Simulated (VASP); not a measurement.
A run of VASP 6.6.1 is set up as follows.

The input INCAR:

```
SYSTEM = AlCo
  PREC = Accurate
  ENCUT = 520
  EDIFF = 1E-7
  ISMEAR = 0
  SIGMA = 0.15
  LREAL = .False.
  LASPH = .True.
  NELM = 80
  ALGO = Fast
  ISIF = 2
  LWAVE = .False.
  LCHARG = .True.
  GGA = PE
  LELF = .True.
  LVHAR = .True.
  NBANDS = 13
```

KPOINTS

```
regular mesh
0
Gamma
  22 22 22
  0 0 0
```

POSCAR

```
AlCo
1.0
    2.8946809455      0.0000000000      0.0000000000
    0.0000000000      2.8946809455      0.0000000000
    0.0000000000      0.0000000000      2.8519024094
Al Co
1 1
Direct
    0.0000000000      0.0000000000      0.0000000000
    0.5000000000      0.5000000000      0.5000000000
```

Potentials or basis: VASP PAW PBE potentials, release 64 (Al, Co).

Launch:

```sh
$ cat potpaw_PBE.64/Al/POTCAR potpaw_PBE.64/Co/POTCAR > POTCAR
$ mpirun -np 1 vasp_std > vasp.out
```

Problem. What does it give for the band gap on the k mesh?

Solution. Zero (bands 6 and 7 overlap by 2.63 eV).

Problem. What does it give for the pressure?

Solution. -5.0 GPa.

Stress tensor (GPa, compression positive):
```
-5.77  0.00  0.00
 0.00 -5.77  0.00
 0.00  0.00 -3.46
```

Caveat: the cell differs from its parent crystal (strain +0.0150 x Voigt [1, 1, 0, 0, 0, 0]); the cell stands under tension; the run has no spin polarisation. Spin polarisation is off, so any magnetic state and its effect on volume and gap are missing.

Cost: the PBE single point behind this (2 atoms in its input) took 4.1 min (wall time) on one MPI rank of AMD EPYC 7R13 (Zen 3). The host was shared, so the time is rough.
